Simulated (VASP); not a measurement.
# LiFeN (P-6m2) in VASP: notebook

Runs on LiFeN. Level: PBEsol. Tasks: single point.

Program: VASP 6.6.1. These are calculated values, not measurements. Logs are shortened: lines on timing, memory, paths and dates and some standing lists are left out, and cuts for length are marked.

## Step 1: The cell of the first run

The structure is hexagonal, space group P-6m2 (No. 187). The conventional cell has a = 3.141 Å, b = 3.141 Å, c = 4.200 Å, α = 90.00°, β = 90.00°, γ = 120.00°. Li (site symmetry -6m2) has 2 N at 2.10 Å and 6 Fe at 2.77 Å within 2.8 Å. Within 2.4 Å of Fe (site symmetry -6m2) lie 3 N at 1.81 Å. N (site symmetry -6m2) has 3 Fe at 1.81 Å and 2 Li at 2.10 Å within 2.4 Å.

## Step 2: Single point, PBEsol, collinear spin, ferromagnetic start

File INCAR:

```
SYSTEM = LiFeN
  PREC = Accurate
  ENCUT = 520
  EDIFF = 1E-6
  ISMEAR = -1
  SIGMA = 0.15
  LREAL = .False.
  LASPH = .True.
  NELM = 150
  ALGO = Normal
  ISIF = 2
  LWAVE = .False.
  LCHARG = .False.
  ISPIN = 2
  MAGMOM = 0 3.5 0
  LORBIT = 11
  LMAXMIX = 4
  GGA = PS
  NBANDS = 19
```

File KPOINTS:

```
Automatic mesh
0
Gamma
  9 9 6
  0 0 0
```

File POSCAR:

```
LiFeN
1.0
    3.1414020475      0.0000000000      0.0000000000
   -1.5707010237      2.7205346180      0.0000000000
    0.0000000000      0.0000000000      4.1998891899
Li Fe N
1 1 1
Direct
    0.3333333333      0.6666666667      0.0000000000
    0.6666666667      0.3333333333      0.5000000000
    0.3333333333      0.6666666667      0.5000000000
```

Potentials or basis: VASP PAW PBE potentials, release 64 (Li_sv, Fe, N).

Started as:

```bash
> cat potpaw_PBE.64/Li_sv/POTCAR potpaw_PBE.64/Fe/POTCAR potpaw_PBE.64/N/POTCAR > POTCAR
> mpirun -np 1 vasp_std > vasp.out
```

OUTCAR:

```text
SYSTEM = LiFeN
   PREC = Accurate
   ENCUT = 520
   EDIFF = 1E-6
   ISMEAR = -1
   LREAL = .False.
   LASPH = .True.
   NELM = 150
   ISIF = 2
   ISPIN = 2
   LORBIT = 11
   GGA = PS

 ion  position               nearest neighbor table
   1  0.333  0.667  0.000-   3 2.10   3 2.10   2 2.77   2 2.77   2 2.77   2 2.77   2 2.77   2 2.77

   2  0.667  0.333  0.500-   3 1.81   3 1.81   3 1.81   1 2.77   1 2.77   1 2.77   1 2.77   1 2.77
                             1 2.77
   3  0.333  0.667  0.500-   2 1.81   2 1.81   2 1.81   1 2.10   1 2.10

  LATTYP: Found a hexagonal cell.
 ALAT       =     3.1414020475
 C/A-ratio  =     1.3369473650

  Lattice vectors:

 A1 = (   3.1414020475,   0.0000000000,   0.0000000000)
 A2 = (  -1.5707010237,   2.7205346180,   0.0000000000)
 A3 = (   0.0000000000,   0.0000000000,   4.1998891899)

Analysis of symmetry for initial positions (statically):
=====================================================================
 Subroutine PRICEL returns:
 Original cell was already a primitive cell.

 Routine SETGRP: Setting up the symmetry group for a
 hexagonal supercell.

 Subroutine GETGRP returns: Found 12 space group operations
 (whereof 12 operations were pure point group operations)
 out of a pool of 24 trial point group operations.

The static configuration has the point symmetry D_3h.

Analysis of symmetry for dynamics (positions and initial velocities):
=====================================================================
 Subroutine PRICEL returns:
 Original cell was already a primitive cell.

 Routine SETGRP: Setting up the symmetry group for a
 hexagonal supercell.

 Subroutine GETGRP returns: Found 12 space group operations
 (whereof 12 operations were pure point group operations)
 out of a pool of 24 trial point group operations.

The dynamic configuration has the point symmetry D_3h.

Analysis of structural, dynamic, and magnetic symmetry:
=====================================================================
 Subroutine PRICEL returns:
 Original cell was already a primitive cell.

 Routine SETGRP: Setting up the symmetry group for a
 hexagonal supercell.

 Subroutine GETGRP returns: Found 12 space group operations
 (whereof 12 operations were pure point group operations)
 out of a pool of 24 trial point group operations.

The overall configuration has the point symmetry D_3h.

 Subroutine INISYM returns: Found 12 space group operations
 (whereof 12 operations are pure point group operations),
 and found     1 'primitive' translations

----------------------------------------------------------------------------------------

                                     Primitive cell

  volume of cell :      35.8935

  direct lattice vectors                    reciprocal lattice vectors
     3.141402048  0.000000000  0.000000000     0.318329200  0.183787406  0.000000000
    -1.570701024  2.720534618  0.000000000     0.000000000  0.367574812  0.000000000
     0.000000000  0.000000000  4.199889190     0.000000000  0.000000000  0.238101520

  length of vectors
     3.141402048  3.141402603  4.199889190     0.367574877  0.367574812  0.238101520

  position of ions in fractional coordinates (direct lattice)
     0.333333333  0.666666667  0.000000000
     0.666666667  0.333333333  0.500000000
     0.333333333  0.666666667  0.500000000

  ion indices of the primitive-cell ions
   primitive index   ion index
                 1           1
                 2           2
                 3           3

----------------------------------------------------------------------------------------

 KPOINTS: Automatic mesh

Automatic generation of k-mesh.
 Grid dimensions read from file:
 generate k-points for:    9    9    6

 Generating k-lattice:

  Cartesian coordinates                     Fractional coordinates (reciprocal lattice)
     0.035369911  0.020420823  0.000000000     0.111111111  0.000000000  0.000000000
     0.000000000  0.040841646  0.000000000     0.000000000  0.111111111  0.000000000
     0.000000000  0.000000000  0.039683587     0.000000000  0.000000000  0.166666667

  Length of vectors
     0.040841653  0.040841646  0.039683587

  Shift w.r.t. Gamma in fractional coordinates (k-lattice)
     0.000000000  0.000000000  0.000000000

 Subroutine IBZKPT returns following result:
 ===========================================

 Found     48 irreducible k-points:

 Following reciprocal coordinates:
            Coordinates               Weight
  0.000000  0.000000  0.000000      1.000000
  0.111111  0.000000  0.000000      6.000000
  0.222222  0.000000  0.000000      6.000000
  0.333333  0.000000  0.000000      6.000000
  0.444444  0.000000  0.000000      6.000000
  0.111111  0.111111  0.000000      6.000000
[... 16 lines left out ...]
  0.333333  0.222222  0.166667     24.000000
  0.333333  0.333333  0.166667      4.000000
 [... further k-points ...]
   k-points           NKPTS =     48   k-points in BZ     NKDIM =     48   number of bands    NBANDS=     19
   number of dos      NEDOS =    301   number of ions     NIONS =      3
   total plane-waves  NPLWV =  18432
   dimension x,y,z NGX =    24 NGY =   24 NGZ =   32
   dimension x,y,z NGXF=    48 NGYF=   48 NGZF=   64
   ions per type =               1   1   1
   NGX,Y,Z   is equivalent  to a cutoff of  12.70, 12.70, 12.67 a.u.
   NGXF,Y,Z  is equivalent  to a cutoff of  25.40, 25.40, 25.33 a.u.
 SYSTEM =  LiFeN
   PREC   = accura    normal or accurate (medium, high low for compatibility)
   ISTART =      0    job   : 0-new  1-cont  2-samecut
   ICHARG =      2    charge: 1-file 2-atom 10-const
   ISPIN  =      2    spin polarized calculation?
   LNONCOLLINEAR =      F non collinear calculations
   LSORBIT =      F    spin-orbit coupling
   LASPH  =      T    aspherical Exc in radial PAW
   ENCUT  =  520.0 eV  38.22 Ry    6.18 a.u.   5.84  5.84  7.81*2*pi/ulx,y,z
   NELM   =    150;   NELMIN=  2; NELMDL= -5     # of ELM steps
   EDIFF  = 0.1E-05   stopping-criterion for ELM
   LREAL  =      F    real-space projection
   EDIFFG = 0.1E-04   stopping-criterion for IOM
   NSW    =      0    number of steps for IOM
   IBRION =     -1    ionic relax: 0-MD 1-quasi-New 2-CG
   NFREE  =      0    steps in history (QN), initial steepest desc. (CG)
   ISIF   =      2    stress and relaxation
   ISYM   =      2    0-nonsym 1-usesym 2-fastsym
   POTIM  = 0.5000    time-step for ionic-motion
   TEBEG  =    0.0;   TEEND  =   0.0 temperature during run
   PSTRESS=    0.0 pullay stress
   NELECT =      16.0000    total number of electrons
   NUPDOWN=      -1.0000    fix difference up-down
   EMIN   =  10.00;   EMAX   =-10.00  energy-range for DOS
   EFERMI =   0.00;   METHOD = LEGACY
   ISMEAR =    -1;   SIGMA  =   0.15  broadening in eV -4-tet -1-fermi 0-gaus
   EFERMI_NEDOS =   21; number of points for ismear=-14 and -15
   IALGO  =     38    algorithm
   IMIX   =      4    mixing-type and parameters
     AMIX     =   0.40;   BMIX     =  1.00
     AMIX_MAG =   1.60;   BMIX_MAG =  1.00
  volume/ion in A,a.u.               =      11.96        80.74
  Fermi-wavevector in a.u.,A,eV,Ry     =   1.250575  2.363243 21.278654  1.563937
  Thomas-Fermi vector in A             =   2.384562
   LORBIT       =     11    0 simple, 1 ext, 2 COOP (PROOUT), +10 PAW based schemes
   GGA     = PS    functional components
   LHFCALC =     F    Hartree Fock is set to
   AEXX    =    0.0000 exact exchange contribution
   IVDW    =     0    specifies the selected vdW correction
   LEPSILON=     F    determine dielectric tensor
   LRPA    =     F    only Hartree local field effects (RPA)
 spin polarized calculation
  energy-cutoff  :      520.00
  volume of cell :       35.89
 maximum number of plane-waves:       978
 NGX is ok and might be reduce to    24

 number of electron      15.9999991 magnetization      -0.0014199

 number of electron      15.9999991 magnetization       0.0072785

 Free energy of the ion-electron system (eV)
  ---------------------------------------------------
  ext. energy  EPLUGINS =         0.00000000
  ---------------------------------------------------
  free energy    TOTEN  =       -20.13425679 eV

  energy without entropy =      -19.96488667  energy(sigma->0) =      -20.04957173

 E-fermi :   3.3992     XC(G=0): -10.2103

 val. band max:        3.3977028691   @ k =   0.3333   0.2222   0.1667
 cond. band min:       3.3996364358   @ k =   0.3333   0.0000   0.0000
 fundamental gap:      0.0019335667
 Fermi energy:         3.3992110564

 spin component 1

 k-point     1 :       0.0000    0.0000    0.0000
  band No.  band energies     occupation
      1     -41.7101      1.00000
      2     -12.5807      1.00000
      3      -2.6277      1.00000
      4      -2.6277      1.00000
      5      -1.3096      1.00000
      6       0.8221      1.00000
[... 11 lines left out ...]
     18      20.6748      0.00000
     19      22.6858      0.00000
[... 489 lines left out ...]
      3      -1.9088      1.00000
      4      -1.4909      1.00000
      5      -1.4389      1.00000
      6       1.1023      1.00000
[... 11 lines left out ...]
     18      19.4158      0.00000
     19      22.8761      0.00000

 [... further k-points ...]

 spin component 2

 k-point     1 :       0.0000    0.0000    0.0000
  band No.  band energies     occupation
      1     -41.7102      1.00000
      2     -12.5806      1.00000
      3      -2.6245      1.00000
      4      -2.6245      1.00000
      5      -1.3095      1.00000
      6       0.8244      1.00000
[... 11 lines left out ...]
     18      20.6744      0.00000
     19      22.6860      0.00000
[... 489 lines left out ...]
      3      -1.9079      1.00000
      4      -1.4907      1.00000
      5      -1.4374      1.00000
      6       1.1098      1.00000
[... 11 lines left out ...]
     18      19.4176      0.00000
     19      22.8786      0.00000

 [... further k-points ...]

------------------------ aborting loop because EDIFF is reached ----------------------------------------

  FORCE on cell =-STRESS in cart. coord.  units (eV):
  Direction    XX          YY          ZZ          XY          YZ          ZX
  --------------------------------------------------------------------------------------
  -------------------------------------------------------------------------------------
  Total       -2.4649472     -2.4649484     -0.8670686     -0.0000000      0.0000000     -0.0000000
  in kB     -110.0278411   -110.0278930    -38.7033399     -0.0000000      0.0000000     -0.0000000
  external PRESSURE =     -86.2530247 kB  Pullay stress =       0.0000000 kB

 VOLUME and BASIS-vectors are now :
 -----------------------------------------------------------------------------
  energy-cutoff  :      520.00
  volume of cell :       35.89
      direct lattice vectors                 reciprocal lattice vectors
     3.141402048  0.000000000  0.000000000     0.318329200  0.183787406  0.000000000
    -1.570701024  2.720534618  0.000000000     0.000000000  0.367574812  0.000000000
     0.000000000  0.000000000  4.199889190     0.000000000  0.000000000  0.238101520

 POSITION                                       TOTAL-FORCE (eV/Angst)
 -----------------------------------------------------------------------------------
     -0.00000      1.81369      0.00000        -0.000000     -0.000000      0.000000
      1.57070      0.90684      2.09994        -0.000000     -0.000000      0.000000
     -0.00000      1.81369      2.09994         0.000000      0.000000      0.000000
 -----------------------------------------------------------------------------------
    total drift:                               -0.000001      0.000007      0.000000

  FREE ENERGIE OF THE ION-ELECTRON SYSTEM (eV)
  ---------------------------------------------------
  free  energy   TOTEN  =       -20.1342567906 eV

  energy  without entropy=      -19.9648866693  energy(sigma->0) =      -20.04957173

 total charge

# of ion       s       p       d       tot
------------------------------------------
    1        2.024   0.068   0.000   2.092
    2        0.518   0.592   6.474   7.584
    3        1.261   2.414   0.000   3.675
--------------------------------------------------
tot          3.803   3.074   6.474  13.351

 magnetization (x)

# of ion       s       p       d       tot
------------------------------------------
    1       -0.000  -0.000   0.000  -0.000
    2        0.000   0.000   0.007   0.007
    3        0.000  -0.000   0.000  -0.000
--------------------------------------------------
tot          0.000  -0.000   0.007   0.007
```

Wall time 39 s (1 thread of Intel Xeon 8481C, shared host); peak memory 0.2 GiB.

What came out:

| Quantity | Value |
| --- | --- |
| Free energy | -20.1343 eV |
| Band gap on the k mesh | zero (filled and empty bands overlap) |
| Net moment | 0.01 μB per cell |
| Valence electrons inside the program's atomic spheres | Li 2.09; Fe 7.58; N 3.67 |

Caveat: the cutoff is under 1.25 times the usual one of these potentials, so pressure, stress and relaxed cells hold a basis-set (Pulay) error; the moments typed at the start vanished in this run; the PAW data sets were made with another functional, which shifts forces and pressure a little. With open d or f shells a metallic result of PBEsol can be an artefact of self-interaction; +U or a hybrid may open a gap.

## Step 3: Single point, PBEsol, collinear spin, ferromagnetic start

This run uses another cell than the first one, of 12.19 Å³/atom.

File INCAR:

```
PREC     = Accurate       # precision mode
ENCUT    = 520            # plane-wave cutoff, eV
EDIFF    = 1E-7           # SCF threshold, eV
ISMEAR   = -1             # smearing method
SIGMA    = 0.15           # smearing width, eV
LREAL    = F              # projectors in reciprocal space
LASPH    = T              # aspherical terms in the spheres
NELM     = 150            # most SCF steps
ALGO     = Normal         # electronic algorithm
ISIF     = 2              # what is computed and relaxed
LWAVE    = F              # write WAVECAR
LCHARG   = F              # write CHGCAR
ISPIN    = 2              # spin polarisation
MAGMOM   = 0 3.5 0        # initial moments
LORBIT   = 11             # projections on sites
LMAXMIX  = 4              # l up to which the mixer works
GGA      = PS             # functional
NBANDS   = 19             # bands
```

File KPOINTS:

```
regular mesh
0
Gamma
  9 9 6
```

File POSCAR:

```
LiFeN
1.0
    3.1614115172      0.0000000000      0.0000000000
   -1.5807057586      2.7378633312      0.0000000000
    0.0000000000      0.0000000000      4.2266407977
Li Fe N
1 1 1
Direct
    0.3333333333      0.6666666667      0.0000000000
    0.6666666667      0.3333333333      0.5000000000
    0.3333333333      0.6666666667      0.5000000000
```

Potentials or basis: VASP PAW PBE potentials, release 64 (Li_sv, Fe, N).

Started as:

```bash
> cat potpaw_PBE.64/Li_sv/POTCAR potpaw_PBE.64/Fe/POTCAR potpaw_PBE.64/N/POTCAR > POTCAR
> mpirun -np 1 vasp_std > vasp.out
```

Wall time 51 s (1 thread of Intel Xeon 8481C, shared host); peak memory 0.2 GiB.

The run converged. Its results:

```yaml
Free_energy: -20.0932 eV
Band_gap_on_the_k_mesh: zero (filled and empty bands overlap)
Net_moment: 0.00 μB per cell
Valence_electrons_inside_the_program's_atomic_spheres: Li 2.09; Fe 7.54; N 3.66
```

Levels at points of the mesh, in eV from the Fermi level:
Spin up:
```tsv
k point	band 5	band 6	band 7	band 8	band 9	band 10	band 11	band 12
(0.00, 0.00, 0.00)	-4.62	-2.53	-0.72	-0.72	2.07	3.48	3.48	7.86
(0.00, 0.00, 0.50)	-5.14	-0.99	-0.76	-0.76	2.28	3.51	3.51	4.41
```
Spin down:
```csv
k point,band 5,band 6,band 7,band 8,band 9,band 10,band 11,band 12
"(0.00, 0.00, 0.00)",-4.62,-2.53,-0.72,-0.72,2.07,3.48,3.48,7.86
"(0.00, 0.00, 0.50)",-5.14,-0.99,-0.76,-0.76,2.28,3.51,3.51,4.41
```

Caveat: the cutoff is under 1.25 times the usual one of these potentials, so pressure, stress and relaxed cells hold a basis-set (Pulay) error; the moments typed at the start vanished in this run; the PAW data sets were made with another functional, which shifts forces and pressure a little.
